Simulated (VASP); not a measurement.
Wanted: the native input for a VASP 6.6.1 run.

```
Task                   : single point
Functional             : PBE
Dispersion             : D4
Potentials or basis    : VASP PAW PBE potentials, release 64 (S, Pt)
Cutoff                 : 400 eV
k mesh                 : 12 × 12 × 1
Occupations            : gaussian, width 0.03 eV
Spin                   : no spin polarisation
Dipole correction      : yes
Further INCAR settings : ALGO = Normal; EDIFF = 1e-06; NBANDS = 18; NELMDL = -8
```

The structure of PtS2 lies in POSCAR:

```
PtS2
1.0
    3.5391602999      0.0000000000      0.0000000000
   -1.7695801499      3.0650027278      0.0000000000
    0.0000000000      0.0000000000     28.7200000024
S Pt
2 1
Direct
    0.3333333333      0.6666666667      0.2433358498
    0.6666666667      0.3333333333      0.3297839273
    0.0000000000      0.0000000000      0.2865598886
```

These files were run (other wordings do the same):

INCAR

```
SYSTEM = PtS2
PREC     = Accurate       ! precision mode
ENCUT    = 400            ! plane-wave cutoff, eV
EDIFF    = 1E-6           ! SCF threshold, eV
ISMEAR   = 0              ! smearing method
SIGMA    = 0.03           ! smearing width, eV
LREAL    = .False.        ! projectors in reciprocal space
LASPH    = .True.         ! aspherical terms in the spheres
NELM     = 120            ! most SCF steps
ALGO     = Normal         ! electronic algorithm
ISIF     = 2              ! what is computed and relaxed
LWAVE    = .False.        ! write WAVECAR
LCHARG   = .False.        ! write CHGCAR
LDIPOL   = .True.       
IDIPOL   = 3            
DIPOL    = 0.5 0.5 0.287
GGA      = PE             ! functional
IVDW     = 13             ! dispersion correction
NBANDS   = 18             ! bands
GGA_COMPAT= .False.      
NELMDL   = -8
```

KPOINTS

```
regular mesh
0
Gamma
  12 12 1
  0 0 0
```

Potentials or basis: VASP PAW PBE potentials, release 64 (S, Pt).

Command:

```bash
$ cat potpaw_PBE.64/S/POTCAR potpaw_PBE.64/Pt/POTCAR > POTCAR
$ mpirun -np 1 vasp_std > vasp.out
```

Results of the run:

```yaml
Largest_force: 0.047 eV/Å
Band_gap_on_the_k_mesh: 1.83 eV (least direct gap 1.98 eV)
Dispersion_energy_per_atom: -0.309 eV
```

Caveat: spin-orbit coupling is left out, which moves the levels of the heavy elements.

Wall time 78 s on 1 thread of Intel Xeon 8481C (shared host), peak memory 0.35 GiB.
